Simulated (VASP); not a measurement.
# Sr8Ti8O23 (a cell with a defect) in VASP: single point with PBE0

Aim: the single point of Sr8Ti8O23 (a cell with a defect) with PBE0.

Program: VASP 6.6.1. These are calculated values, not measurements. Logs are shortened: lines on timing, memory, paths and dates and some standing lists are left out, and cuts for length are marked.

### Step 1. The cell of the first run

The cell holds a defect, 39 atoms: a = 7.873 Å, b = 7.873 Å, c = 7.873 Å, α = 90.00°, β = 90.00°, γ = 90.00°.

### Step 2. Single point, PBE0

Input file POSCAR:

```
Sr8Ti8O23
1.0
    7.8730892700      0.0000000000      0.0000000000
    0.0000000000      7.8730892700      0.0000000000
    0.0000000000      0.0000000000      7.8730892700
Sr Ti O
8 8 23
Direct
   -0.0027909300     -0.0145245000     -0.0194531400
    0.0004589700     -0.0105799700      0.5082446600
   -0.0003618600      0.5070950400     -0.0206734100
    0.0021020900      0.5019238800      0.5047585900
    0.5191593200     -0.0063471300     -0.0010394300
    0.5300155400     -0.0020682900      0.4969845400
    0.5206578500      0.4943572800      0.0112804300
    0.5208648300      0.5086675600      0.4984982200
    0.2696281600      0.2398334800      0.2593076900
    0.2680310500      0.2509864200      0.7282201200
    0.2577524700      0.7741901100      0.2450418600
    0.2680964600      0.7438429500      0.7529041200
    0.7790044900      0.2358399400      0.2438767500
    0.7670615900      0.2415093900      0.7450287500
    0.7757960600      0.7317788700      0.2484205400
    0.7601186400      0.7373813900      0.7514971200
    0.2379836100      0.0057034900      0.2120491900
    0.2438909600      0.4069824100      0.1152887900
    0.0026236900      0.2485258600      0.3081726000
    0.2289848200      0.0149044700      0.7488445700
    0.2849467600      0.2734726800      0.4999241900
    0.0013371800      0.2578919300      0.7584325400
    0.2402898300      0.7532417600     -0.0142446000
    0.0045216300      0.7096217100      0.2284076600
    0.2342362400      0.5067633400      0.7442064900
    0.2196941100      0.7506840200      0.4791903400
   -0.0131926000      0.7594012600      0.7439122600
    0.7501835100      0.0003646500      0.2513786800
    0.7748610900      0.2679933300      0.0143113800
    0.5007353400      0.2338510200      0.2513115700
    0.7354365900      0.0117898900      0.7585274600
    0.7276395000      0.2641863700      0.5176536100
    0.4817221100      0.2522801000      0.8096080800
    0.7337115800      0.5017023800      0.2616798800
    0.7371437200      0.7632873900     -0.0008800900
    0.4792607900      0.7267680300      0.2457558400
    0.7278220200      0.5085464800      0.7539977000
    0.7538946700      0.7664700600      0.4923699800
    0.4920582100      0.7678025400      0.7198261500
```

Input file INCAR.step1:

```
PREC = Accurate
ENCUT = 520
EDIFF = 1E-5
ISMEAR = -1
SIGMA = 0.01
LREAL = Auto
LASPH = True
NELM = 120
ALGO = Normal
ISIF = 2
LWAVE = True
LCHARG = False
NBANDS = 182
GGA = PE
NELECT = 312.0
GGA_COMPAT = False
```

Input file INCAR.step2:

```
PREC = Accurate
ENCUT = 520
EDIFF = 1E-6
ISMEAR = -1
SIGMA = 0.01
LREAL = Auto
LASPH = True
NELM = 120
ALGO = Normal
ISIF = 2
LWAVE = False
LCHARG = False
GGA = PE
LHFCALC = True
AEXX = 0.25
PRECFOCK = Fast
NBANDS = 182
ISTART = 1
NELECT = 312.0
GGA_COMPAT = False
```

Input file KPOINTS:

```
Automatic mesh
0
Gamma
  1 1 1
```

Potentials or basis: VASP PAW PBE potentials, release 64 (Sr_sv, Ti_sv, O).

Command:

```bash
cat potpaw_PBE.64/Sr_sv/POTCAR potpaw_PBE.64/Ti_sv/POTCAR potpaw_PBE.64/O/POTCAR > POTCAR
cp INCAR.step1 INCAR
mpirun -np 1 vasp_gam > vasp.out
cp INCAR.step2 INCAR
mpirun -np 1 vasp_gam > vasp.out
```

OUTCAR:

```text
PREC = Accurate
   ENCUT = 520
   EDIFF = 1E-6
   ISMEAR = -1
   LREAL = Auto
   LASPH = True
   NELM = 120
   ISIF = 2
   GGA = PE
   LHFCALC = True
   AEXX = 0.25
   PRECFOCK = Fast
   ISTART = 1
   NELECT = 312.0

 ion  position               nearest neighbor table
   1  0.997  0.985  0.981-  27 2.58  20 2.59  17 2.63  23 2.65  35 2.70  31 2.71  22 2.77  29 2.84
                            28 2.89  24 2.92  16 3.25  14 3.28  19 3.31  13 3.34  11 3.36  12 3.37
   2  0.000  0.989  0.508-  26 2.56  19 2.58  27 2.59  38 2.62  20 2.62  28 2.82  31 2.88  22 2.89
                            17 2.99  32 3.05  24 3.12  21 3.17  14 3.28  13 3.34  16 3.34  11 3.36
   3  1.000  0.507  0.979-  18 2.34  24 2.53  29 2.60  25 2.61  22 2.62  23 2.71  27 2.72  37 2.78
                            35 2.89  34 3.05  16 3.17  15 3.27  19 3.29  12 3.33  14 3.34  13 3.45
   4  0.002  0.502  0.505-  19 2.53  26 2.61  25 2.63  24 2.72  27 2.77  22 2.77  34 2.85  38 2.86
                            32 2.86  21 2.86  37 2.92  15 3.24  16 3.29  14 3.35  10 3.37  13 3.42
   5  0.519  0.994  0.999-  35 2.50  33 2.54  31 2.55  28 2.69  30 2.75  17 2.78  39 2.83  36 2.88
                            23 2.90  29 2.96  20 3.02  11 3.31  16 3.39  12 3.40  13 3.40  14 3.41
   6  0.530  0.998  0.497-  38 2.54  39 2.54  28 2.60  32 2.62  31 2.62  30 2.69  21 2.90  36 2.94
                            20 3.09  26 3.13  33 3.20  17 3.21  14 3.31  13 3.36   9 3.37  16 3.39
   7  0.521  0.494  0.011-  18 2.43  33 2.50  34 2.59  37 2.60  36 2.62  29 2.68  35 2.72  30 2.79
                            23 3.01  25 3.08  39 3.15  15 3.32  16 3.38  13 3.41   9 3.43  12 3.46
   8  0.521  0.509  0.498-  34 2.51  32 2.53  37 2.59  21 2.62  36 2.65  39 2.69  38 2.74  30 2.91
                            25 2.97  26 3.05  33 3.19  16 3.28  15 3.32  10 3.37  12 3.38   9 3.46
   9  0.270  0.240  0.259-  18 1.75  30 1.82  17 1.90  21 1.92  19 2.14   6 3.37   7 3.43   5 3.44
                             8 3.46   2 3.50   4 3.53   1 3.66   3 3.72
  10  0.268  0.251  0.728-  33 1.80  21 1.81  20 1.89  25 2.04  22 2.11   8 3.37   4 3.37   6 3.40
                             2 3.42   3 3.53   5 3.54   7 3.55   1 3.59
  11  0.258  0.774  0.245-  36 1.78  17 1.85  26 1.88  23 2.05  24 2.06   5 3.31   2 3.36   1 3.36
                             6 3.41   7 3.54   8 3.56   4 3.58   3 3.60
  12  0.268  0.744  0.753-  39 1.79  23 1.85  25 1.89  20 2.16  26 2.19  27 2.22   3 3.33   1 3.37
                             8 3.38   5 3.40   4 3.44   2 3.45   7 3.46   6 3.51
  13  0.779  0.236  0.244-  29 1.83  19 1.83  28 1.87  34 2.13  30 2.19  32 2.20   1 3.34   2 3.34
                             6 3.36   5 3.40   7 3.41   4 3.42   3 3.45   8 3.57
  14  0.767  0.242  0.745-  32 1.83  31 1.83  22 1.85  37 2.13  29 2.13  33 2.30   1 3.28   2 3.28
                             6 3.31   3 3.34   4 3.35   5 3.41   8 3.46   7 3.48
  15  0.776  0.732  0.248-  24 1.82  34 1.84  38 1.95  35 2.00  28 2.12  36 2.34   4 3.24   3 3.27
                             8 3.32   7 3.32   2 3.38   1 3.39   6 3.46   5 3.49
  16  0.760  0.737  0.751-  27 1.79  37 1.82  35 1.97  38 2.05  39 2.14  31 2.17   3 3.17   1 3.25
                             8 3.28   4 3.29   2 3.34   7 3.38   5 3.39   6 3.39
  17  0.238  0.006  0.212-  11 1.85   9 1.90   1 2.63   5 2.78   2 2.99   6 3.21
[... 236 lines left out ...]
   ENCUT4O =  -1.0   cutoff for four orbital integrals eV
   NKREDX  =     1    reduce k-point grid by
   NKREDY  =     1    reduce k-point grid by
   NKREDZ  =     1    reduce k-point grid by
   AEXX    =    0.2500 exact exchange contribution
   HFSCREEN=    0.0000 screening length (either q_TF or 0.3 A-1)
   HFSCREENC=   0.0000 screening length for correlation (either q_TF or 0.3 A-1)
   ENCUTFOCK=  -1.0 apply spherical cutoff to Coloumb kernel
   IVDW    =     0    specifies the selected vdW correction
   LEPSILON=     F    determine dielectric tensor
   LRPA    =     F    only Hartree local field effects (RPA)
 non-spin polarized calculation
  energy-cutoff  :      520.00
  volume of cell :      488.02
 maximum number of plane-waves:      6603
 NGX is ok and might be reduce to    60
  NGX = 30; NGY = 30; NGZ = 30

 number of electron     311.9999994 magnetization

 Free energy of the ion-electron system (eV)
  ---------------------------------------------------
  ext. energy  EPLUGINS =         0.00000000
  ---------------------------------------------------
  free energy    TOTEN  =      -409.85494626 eV

  energy without entropy =     -409.85494626  energy(sigma->0) =     -409.85494626

 E-fermi :   2.5031     XC(G=0):  -8.5961

 val. band max:        2.1710792717   @ k =   0.0000   0.0000   0.0000
 cond. band min:       7.2323212595   @ k =   0.0000   0.0000   0.0000
 fundamental gap:      5.0612419878
 Fermi energy:         2.5030914890

 k-point     1 :       0.0000    0.0000    0.0000
  band No.  band energies     occupation
      1     -58.3573      2.00000
      2     -58.2996      2.00000
      3     -58.2657      2.00000
      4     -58.2490      2.00000
      5     -58.2440      2.00000
      6     -58.1408      2.00000
[... 160 lines left out ...]
    167       8.6141      0.00000
    168       8.6522      0.00000
 [bands above 168 left out]

------------------------ aborting loop because EDIFF is reached ----------------------------------------

  FORCE on cell =-STRESS in cart. coord.  units (eV):
  Direction    XX          YY          ZZ          XY          YZ          ZX
  --------------------------------------------------------------------------------------
  -------------------------------------------------------------------------------------
  Total      -13.2552634    -17.9969275    -17.8280703     -2.0679219      2.3050999     -1.1206962
  in kB      -43.5174477    -59.0844807    -58.5301172     -6.7890529      7.5677156     -3.6792810
  external PRESSURE =     -53.7106819 kB  Pullay stress =       0.0000000 kB

 VOLUME and BASIS-vectors are now :
 -----------------------------------------------------------------------------
  energy-cutoff  :      520.00
  volume of cell :      488.02
      direct lattice vectors                 reciprocal lattice vectors
     7.873089270  0.000000000  0.000000000     0.127014945  0.000000000  0.000000000
     0.000000000  7.873089270  0.000000000     0.000000000  0.127014945  0.000000000
     0.000000000  0.000000000  7.873089270     0.000000000  0.000000000  0.127014945

 POSITION                                       TOTAL-FORCE (eV/Angst)
 -----------------------------------------------------------------------------------
      7.85112      7.75874      7.71993        -0.006224     -0.027398     -0.027395
      0.00361      7.78979      4.00146        -0.019349     -0.010853      0.018702
      7.87024      3.99240      7.71033         0.007028      0.024198     -0.017976
      0.01655      3.95169      3.97401        -0.015731      0.009686      0.008869
      4.08739      7.82312      7.86491         0.022207     -0.000437      0.002978
      4.17286      7.85681      3.91280         0.022193      0.007429     -0.011143
[... 31 lines left out ...]
      5.93548      6.03449      3.87647         0.055677     -0.146343     -0.024098
      3.87402      6.04498      5.66726        -0.184162     -0.099904      0.149003
 -----------------------------------------------------------------------------------
    total drift:                                0.004892     -0.006584      0.060490

  FREE ENERGIE OF THE ION-ELECTRON SYSTEM (eV)
  ---------------------------------------------------
  free  energy   TOTEN  =      -409.8549462637 eV

  energy  without entropy=     -409.8549462637  energy(sigma->0) =     -409.85494626
```

OUTCAR.step1:

```text
PREC = Accurate
   ENCUT = 520
   EDIFF = 1E-5
   ISMEAR = -1
   LREAL = Auto
[... 500 lines left out ...]
      4.08739      7.82312      7.86491        -0.028982      0.000303      0.006839
      4.17286      7.85681      3.91280        -0.039470      0.006503     -0.007826
[... 31 lines left out ...]
      5.93548      6.03449      3.87647        -0.000927     -0.007924      0.043483
      3.87402      6.04498      5.66726         0.085624     -0.002340      0.014937
 -----------------------------------------------------------------------------------
    total drift:                                0.018878      0.010671      0.057788

  FREE ENERGIE OF THE ION-ELECTRON SYSTEM (eV)
  ---------------------------------------------------
  free  energy   TOTEN  =      -320.4168986307 eV

  energy  without entropy=     -320.4168986307  energy(sigma->0) =     -320.41689863
```

OSZICAR.step1:

```text
N       E                     dE             d eps       ncg     rms          rms(c)
DAV:   1     0.571544459388E+04    0.57154E+04   -0.17362E+05   364   0.204E+03
DAV:   2     0.783649656202E+03   -0.49318E+04   -0.47849E+04   420   0.612E+02
DAV:   3    -0.280447366305E+03   -0.10641E+04   -0.10258E+04   428   0.264E+02
DAV:   4    -0.392314427338E+03   -0.11187E+03   -0.11145E+03   512   0.868E+01
DAV:   5    -0.399887880866E+03   -0.75735E+01   -0.75655E+01   608   0.207E+01    0.798E+01
DAV:   6    -0.319466614798E+03    0.80421E+02   -0.51511E+02   520   0.832E+01    0.502E+01
DAV:   7    -0.321357688695E+03   -0.18911E+01   -0.11027E+02   528   0.317E+01    0.323E+01
DAV:   8    -0.322642992573E+03   -0.12853E+01   -0.27286E+01   544   0.228E+01    0.142E+01
DAV:   9    -0.320352175847E+03    0.22908E+01   -0.12025E+01   520   0.142E+01    0.267E+00
DAV:  10    -0.320405617651E+03   -0.53442E-01   -0.81027E-01   576   0.352E+00    0.148E+00
DAV:  11    -0.320425770019E+03   -0.20152E-01   -0.24757E-01   512   0.166E+00    0.983E-01
DAV:  12    -0.320415578379E+03    0.10192E-01   -0.76178E-02   536   0.110E+00    0.349E-01
DAV:  13    -0.320416600737E+03   -0.10224E-02   -0.10314E-02   560   0.377E-01    0.232E-01
DAV:  14    -0.320416858034E+03   -0.25730E-03   -0.20613E-03   544   0.217E-01    0.133E-01
DAV:  15    -0.320416883124E+03   -0.25090E-04   -0.96251E-04   528   0.142E-01    0.405E-02
DAV:  16    -0.320416904031E+03   -0.20906E-04   -0.31657E-04   536   0.651E-02    0.377E-02
DAV:  17    -0.320416896461E+03    0.75694E-05   -0.12820E-04   480   0.457E-02    0.112E-02
DAV:  18    -0.320416898631E+03   -0.21696E-05   -0.96177E-06   232   0.137E-02
   1 F= -.32041690E+03 E0= -.32041690E+03  d E =-.633402E-15
```

It took 21 min on 1 thread of Intel Xeon 8259CL, shared host; peak memory 0.56 GiB.

Results:

```yaml
Free_energy: -409.8549 eV
Largest_force: 0.529 eV/Å
```

Forces on the atoms (eV/Å):
```
Sr  -0.006 -0.027 -0.027
Sr  -0.019 -0.011  0.019
Sr   0.007  0.024 -0.018
Sr  -0.016  0.010  0.009
Sr   0.022  0.000  0.003
Sr   0.022  0.007 -0.011
Sr   0.014  0.001  0.005
Sr   0.024 -0.012 -0.017
Ti   0.120  0.166 -0.043
Ti   0.045 -0.002 -0.089
Ti   0.027  0.012 -0.049
Ti  -0.047 -0.026  0.062
Ti  -0.103  0.093  0.028
Ti  -0.049  0.044 -0.024
Ti  -0.034 -0.079 -0.001
Ti  -0.010  0.063 -0.043
O    0.070 -0.068  0.142
O    0.067 -0.389  0.352
O   -0.163 -0.068 -0.212
O    0.142  0.156 -0.033
O   -0.054 -0.108  0.088
O   -0.124 -0.029 -0.087
O    0.109  0.028 -0.090
O   -0.168  0.157  0.084
O    0.130  0.047 -0.023
O    0.174  0.046 -0.182
O   -0.234 -0.085  0.053
O    0.166  0.094 -0.025
O    0.026 -0.166  0.151
O   -0.195 -0.014 -0.043
O    0.151  0.162 -0.050
O    0.135 -0.155  0.235
O   -0.283 -0.020 -0.253
O    0.183  0.200 -0.045
O    0.119 -0.141 -0.014
O   -0.307  0.166  0.032
O    0.187  0.170 -0.010
O    0.056 -0.146 -0.024
O   -0.184 -0.100  0.149
```

Levels at points of the mesh, in eV from the Fermi level:
```
           k point  band 154  band 155  band 156  band 157  band 158  band 159
(0.00, 0.00, 0.00)     -0.43     -0.38     -0.33      4.73      4.85      5.04
```

Caveat: the k points lie up to 0.80 Å⁻¹ apart; the cell carries a net charge on a neutralising background, which shifts energy and pressure; the cell is charged against a uniform background, so pressure and absolute levels hang on convention; the PAW data sets were made with another functional, which shifts forces and pressure a little.
